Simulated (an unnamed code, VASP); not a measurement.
## One calculation of CCl, two programs

Contents of INCAR:

```
SYSTEM = CCl
  ALGO = Normal
  DIPOL = 0.5 0.5 0.500
  EDIFF = 1E-6
  EDIFFG = -0.01
  ENCUT = 520
  GGA = PE
  IBRION = 2
  IDIPOL = 3
  ISIF = 2
  ISMEAR = 0
  IVDW = 12
  LASPH = .True.
  LCHARG = .False.
  LDIPOL = .True.
  LREAL = .False.
  LWAVE = .False.
  NELM = 100
  NSW = 60
  PREC = Accurate
  SIGMA = 0.02
```

Contents of KPOINTS:

```
k-points
0
Gamma
  12 12 1
  0 0 0
```

Contents of POSCAR:

```
CCl
1.0
    3.0107513433      0.0000000000      0.0000000000
   -1.5053756717      2.6073871478      0.0000000000
    0.0000000000      0.0000000000     32.0000000000
C Cl
2 2
Direct
    0.3333333333      0.6666666667      0.5079046376
    0.6666666667      0.3333333333      0.4920953624
    0.3333333333      0.6666666667      0.5626018327
    0.6666666667      0.3333333333      0.4373981673
```

Input for the unnamed code:

```yaml
crystal:
  lattice:
    - [3.0107513433, 0.0, 0.0]
    - [-1.5053756717, 2.6073871478, 0.0]
    - [0.0, 0.0, 32.0]
  atoms:
    - { symbol: C, position: [0.3333333333, 0.6666666667, 0.5079046376] }
    - { symbol: C, position: [0.6666666667, 0.3333333333, 0.4920953624] }
    - { symbol: Cl, position: [0.3333333333, 0.6666666667, 0.5626018327] }
    - { symbol: Cl, position: [0.6666666667, 0.3333333333, 0.4373981673] }
  periodic: [true, true, false]
basis:
  ecutwfc: 420
kpoints:
  mp_grid: { grid: [12, 12, 1] }
  band_path:
    path:
      - [0, 0, 0]
      - [0.5, 0, 0]
      - [0.333333333333, 0.333333333333, 0]
      - [0, 0, 0]
    npoints: 8
hamiltonian:
  xc: pbe
  dispersion: d3bj
scf:
  occupations: { method: gaussian, width: 0.02 }
output:
  forces: true
  stress: true
  eigenvalues: true
relax:
  adjacent_minimum: "off"
  f_tol: 0.01
  max_steps: 40
```

Change from the starting cell: biaxial strain +0.040, atoms relaxed.

Alike in both runs: task relaxation of the atoms; functional PBE; dispersion D3(BJ); k mesh 12 × 12 × 1; occupations gaussian, width 0.02 eV; no spin polarisation.

|  | VASP | unnamed code |
| --- | --- | --- |
| version | VASP 6.6.1 | unnamed code |
| potentials or method | VASP PAW PBE potentials, release 64 (C, Cl), cutoff 520 eV | scalar-relativistic, plane waves, PAW |
| valence electrons in the cell | 22 | 22 |

The unnamed code gave:

* gap on the k mesh at the Fermi level, each at its own relaxed structure (eV): 1.07

Question: What did VASP give for the same quantities?

Answer: gap on the k mesh at the Fermi level, each at its own relaxed structure (eV): 1.11.

The unnamed code's warnings: stress scf threshold loose.
